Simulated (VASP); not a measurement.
A run of VASP 6.6.1:

Contents of POSCAR:

```
KMgH3
1.0
    4.0250000000      0.1760937500      0.0000000000
    0.1760937500      4.0250000000      0.0000000000
    0.0000000000      0.0000000000      4.0250000000
K Mg H
1 1 3
Direct
    0.0000000000      0.0000000000      0.0000000000
    0.5000000000      0.5000000000      0.5000000000
    0.0000000000      0.5000000000      0.5000000000
    0.5000000000      0.0000000000      0.5000000000
    0.5000000000      0.5000000000      0.0000000000
```

File INCAR.step1:

```
ALGO = Normal ; EDIFF = 1E-5
ENCUT = 660 ; GGA = PE
GGA_COMPAT = F ; ISMEAR = 0
LASPH = T ; LCHARG = F
LREAL = F ; LWAVE = T
NBANDS = 15 ; NELM = 120
PREC = Accurate ; SIGMA = 0.05
```

INCAR.step2

```
ALGO = Normal ; EDIFF = 1E-6
ENCUT = 660 ; GGA_COMPAT = F
ISIF = 2 ; ISMEAR = 0
ISTART = 1 ; LASPH = T
LCHARG = T ; LELF = T
LMIXTAU = T ; LREAL = F
LVHAR = T ; LWAVE = F
METAGGA = R2SCAN ; NBANDS = 15
NELM = 120 ; PREC = Accurate
SIGMA = 0.05
```

File KPOINTS:

```
k-points
0
Gamma
  6 6 6
```

Potentials or basis: VASP PAW PBE potentials, release 64 (K_sv, Mg, H).

Command:

```console
$ cat potpaw_PBE.64/K_sv/POTCAR potpaw_PBE.64/Mg/POTCAR potpaw_PBE.64/H/POTCAR > POTCAR
$ cp INCAR.step1 INCAR
$ mpirun -np 1 vasp_std > vasp.out
$ cp INCAR.step2 INCAR
$ mpirun -np 1 vasp_std > vasp.out
```

Hardware: 1 thread of AMD EPYC 9R45 96-Core Processor (Zen 5) (shared host).

**Question.** How long does it take, and how much memory?

**Answer.** It took 2.2 min on 1 thread of AMD EPYC 9R45 96-Core Processor (Zen 5) (shared host), peak memory 0.24 GiB. Counts: k points 52.
